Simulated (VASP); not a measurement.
La2C4N: single point with PBE

La2C4N:

```
CELL_PARAMETERS angstrom
-2.01598 2.05680 3.40296
4.06112 -0.00647 0.02132
2.00305 6.08798 -3.36136
ATOMIC_POSITIONS crystal
La 0.98487 0.00178 0.98780
La 0.49285 0.99255 0.50808
C 0.08490 0.42170 0.25510
C 0.61271 0.39054 0.79851
C 0.37790 0.59997 0.18434
C 0.80895 0.57627 0.66745
N 0.92935 0.74136 0.48879
```

```yaml
Program: VASP 6.6.1
Task: single point
Functional: PBE
Potentials_or_basis: VASP PAW PBE potentials, release 64 (La, C, N)
Cutoff: 520 eV
k_mesh: 4 × 4 × 2
Occupations: fermi-dirac, width 0.1 eV
Spin: no spin polarisation
Dipole_correction: no
Further_INCAR_settings: ALGO = Normal; EDIFF = 1e-06; NBANDS = 30
```

```
Pressure               : 7.1 GPa
Largest force          : 11.043 eV/Å
Band gap on the k mesh : zero (an odd number of electrons rules out a gap without spin polarisation)
```

Forces on the atoms (eV/Å):
```
La   -0.085   0.551  -0.490
La    0.256  -0.531   2.264
C     0.033  -0.642  -1.998
C    -0.645   3.718 -10.378
C    -0.037   0.171   2.186
C     0.617  -3.708  10.290
N    -0.139   0.441  -1.873
```

Stress tensor (GPa, compression positive):
```
 0.59 -1.04  1.03
-1.04  3.40 -5.00
 1.03 -5.00 17.27
```

Levels at points of the mesh, in eV from the Fermi level:
```tsv
k point	band 18	band 19	band 20	band 21	band 22	band 23	band 24	band 25
(0.00, 0.00, 0.00)	-3.86	-3.36	-3.12	-2.58	0.09	0.44	0.92	1.05
(0.50, 0.00, 0.00)	-4.29	-3.04	-2.66	-2.41	-0.03	0.94	1.21	1.24
(0.00, 0.50, 0.00)	-4.00	-3.40	-2.91	-2.30	0.08	0.93	1.23	1.32
(0.50, 0.50, 0.00)	-4.12	-3.46	-2.81	-2.41	-0.88	1.13	1.15	1.32
(0.00, 0.00, 0.50)	-4.05	-3.12	-2.82	-2.56	0.05	0.42	0.49	0.86
(0.50, 0.00, 0.50)	-4.29	-3.08	-2.57	-2.47	-0.30	1.20	1.34	1.37
(0.00, 0.50, 0.50)	-4.12	-3.43	-2.80	-2.32	-0.74	1.09	1.15	1.35
(0.50, 0.50, 0.50)	-4.11	-3.48	-2.99	-2.34	0.10	0.94	1.23	1.32
```

Wall time 2.1 min on 1 thread of Intel Xeon 8481C, with other jobs on the host, peak memory 0.27 GiB.

Caveat: the k points lie up to 0.45 Å⁻¹ apart, too coarse for converged energies and pressures of a metal; spin-orbit coupling is left out, which moves the levels of the heavy elements; an odd number of electrons without spin polarisation forces a metal; a magnetic or distorted state may lie lower.
